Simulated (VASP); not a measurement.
## LiFeN: single point with PBE

Crystal: LiFeN.

```
CELL_PARAMETERS angstrom
3.10060 0.00000 0.00000
-1.55030 2.68520 0.00000
0.00000 0.00000 4.14534
ATOMIC_POSITIONS crystal
Li 0.72433 0.68767 0.53700
Fe 0.05767 0.35433 0.03700
N 0.72433 0.68767 0.03700
```

- Program: VASP 6.6.1
- Task: single point
- Functional: PBE
- Potentials or basis: VASP PAW PBE potentials, release 64 (Li_sv, Fe, N)
- Cutoff: 750 eV
- k mesh: 5 × 5 × 3
- Occupations: fermi-dirac, width 0.0861733 eV
- Spin: collinear spin, ferromagnetic start
- Starting moments: [0.0, 0.45, 0.0] μB

```json
{
 "Pressure": "0.7 GPa",
 "Net moment": "0.41 μB per cell",
 "Site moments": "Li -0.00; Fe +0.42; N -0.01 μB",
 "Valence electrons inside the program's atomic spheres": "Li 2.09; Fe 7.68; N 3.69"
}
```

Stress tensor (GPa, compression positive):
```
 1.82  0.00  0.00
 0.00  1.82  0.00
 0.00  0.00 -1.68
```

Levels at points of the mesh, in eV from the Fermi level:
Spin up:
| k point | band 6 | band 7 | band 8 | band 9 | band 10 | band 11 |
| --- | --- | --- | --- | --- | --- | --- |
| (0.00, 0.00, 0.00) | -2.73 | -0.91 | -0.91 | 2.19 | 3.64 | 3.64 |
Spin down:
| k point | band 6 | band 7 | band 8 | band 9 | band 10 | band 11 |
| --- | --- | --- | --- | --- | --- | --- |
| (0.00, 0.00, 0.00) | -2.61 | -0.60 | -0.60 | 2.36 | 4.02 | 4.02 |

Run time: 40 s on 1 thread of Intel(R) Xeon(R) Processor (Emerald Rapids), on a shared host, peak memory 0.2 GiB.

Caveat: the k points lie up to 0.51 Å⁻¹ apart; a cell with one magnetic atom can't hold antiferromagnetic order, which such compounds often take. With open d or f shells a metallic result of PBE can be an artefact of self-interaction; +U or a hybrid may open a gap.
